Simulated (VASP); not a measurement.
A run of VASP 6.6.1 is set up as follows.

The input INCAR:

```
PREC = Accurate ; ENCUT = 570
EDIFF = 1E-6 ; ISMEAR = 0
SIGMA = 0.2 ; LREAL = False
LASPH = True ; NELM = 120
ALGO = Normal ; ISIF = 2
LWAVE = False ; LCHARG = True
GGA = PE ; LELF = True
LVHAR = True ; NBANDS = 45
GGA_COMPAT = False
```

Contents of KPOINTS:

```
regular mesh
0
Gamma
  6 6 4
```

POSCAR

```
ReBPt
1.0
    0.0000000000      0.0000000000      3.2350515081
    3.7525521094      0.0000000000      0.0000000000
    0.0000000000      6.4996109116      0.0000000000
Re B Pt
2 2 2
Direct
    0.5000000000      0.5000000000      0.5000000000
    0.5000000000      0.0000000000      0.0000000000
    0.5000000000      1.0000000000      0.3333333333
    0.5000000000      0.5000000000      0.8333333333
    0.0000000000      0.5000000000      0.1666666667
    0.0000000000      1.0000000000      0.6666666667
```

Potentials or basis: VASP PAW PBE potentials, release 64 (Re_sv_GW, B, Pt_sv_GW).

Command:

```sh
$ cat potpaw_PBE.64/Re_sv_GW/POTCAR potpaw_PBE.64/B/POTCAR potpaw_PBE.64/Pt_sv_GW/POTCAR > POTCAR
$ mpirun -np 1 vasp_std > vasp.out
```

(1) Estimate the pressure.

(2) Estimate the band gap on the k mesh.

(3) What does it give for the largest force?

## Answers

(1) -0.7 GPa.

(2) zero (bands 36 and 37 overlap by 1.38 eV).

(3) 0.031 eV/Å.

Caveat: spin-orbit coupling is left out, which moves the levels of the heavy elements.

Cost: the PBE single point behind this (6 atoms in its input) took 2 min of wall time on one MPI rank of Intel Xeon 6975P-C (Granite Rapids). The host was shared, so the time is rough.
